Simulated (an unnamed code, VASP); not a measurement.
Al3C in VASP and in the unnamed code

```
Al C
1.0
     2.85676    0.00000    0.00000
    -1.42838    2.47403    0.00000
     0.00000    0.00000   21.60138
Al C
3 1
Direct
  0.66667 0.33333 0.18517
  0.33333 0.66667 0.29168
  0.00000 0.00000 0.39819
  0.22222 0.77778 0.46207
```

Alike in both runs: task single point; functional PBE; k mesh 9 × 9 × 1; occupations gaussian, width 0.1 eV; collinear spin.

|  | VASP | unnamed code |
| --- | --- | --- |
| version | VASP 6.6.1 | unnamed code |
| potentials or method | VASP PAW PBE potentials, release 64 (Al, C) | scalar-relativistic, plane waves, PAW |
| plane-wave cutoff (eV) | 520 | 420 |
| valence electrons in the cell | 13 | 13 |

```csv
,VASP,unnamed code,unnamed code less VASP
gap on the k mesh at the Fermi level (eV),none,none,-
rms of the force components (eV/Å),1.694,1.692,-0.0023
net moment per atom (μB),0.08,0.08,-0.001
"work function, face that differs most (eV)",7.04,7.04,+0.004
```

Atom by atom the forces differ by 0.003 eV/Å (rms over components). A gap of «none» marks a metal or a gap that the smearing closes.

Run times:

- unnamed code: 22 s of wall time on 1 thread of an Arm Neoverse V2, started by `dft run input.yaml --threads 1 --pin off --max-ram 3072MiB --backend cpu --events-out ev --progress --plain --runs-dir out`.

Each time is that of a single run on a shared host, so it is rough. A time includes anything else that the run computed. The unnamed code was a development build. These times show the scale of the cost.
